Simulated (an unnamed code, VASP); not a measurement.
# Two plane-wave programs on PtSe2

```
Pt Se
1.0
     2.67410   -3.79478    0.00000
     2.67410    3.79478    0.00000
     0.00000    0.00000    3.95011
Pt Se
1 2
Cartesian
  0.0000 0.0000 2.2136
  1.3371 1.8974 1.3897
  1.3371 -1.8974 1.3897
```

Alike in both runs: functional PBE; k mesh 10 × 10 × 12; occupations gaussian, width 0.1 eV; no spin polarisation.

The unnamed code relaxed the structure, and its values are those at the end. VASP's run is a single point on that final structure, the one shown.

|  | VASP | unnamed code |
| --- | --- | --- |
| version | VASP 6.6.1 | unnamed code |
| potentials or method | VASP PAW PBE potentials, release 64 (Pt, Se) | scalar-relativistic, plane waves, PAW |
| plane-wave cutoff (eV) | 520 | 420 |
| valence electrons in the cell | 22 | 50 |

```tsv
	VASP	unnamed code	unnamed code less VASP
gap on the k mesh at the Fermi level (eV)	none	none	-
pressure (GPa)	0.0	0.0	-0.02
rms of the force components (eV/Å)	0.010	0.000	-0.0101
```

A gap of «none» marks a metal or a gap that the smearing closes. VASP's potentials hold 22 valence electrons a cell and the unnamed code's 50, so a difference there can come from the potentials and not from the codes.

Neither program's run includes spin-orbit coupling.

Run times:

- unnamed code: 112 s of wall time on 1 thread of an Arm Neoverse V1, started by `dft run input.yaml --threads 1 --pin off --max-ram 2560MiB --backend cpu --events-out ev --progress --plain --runs-dir out`.

Each time is that of a single run on a host shared with other jobs, which can slow it. The unnamed code's time covers its whole relaxation, of 2 steps. The unnamed code was a development build. These times show the scale of the cost.
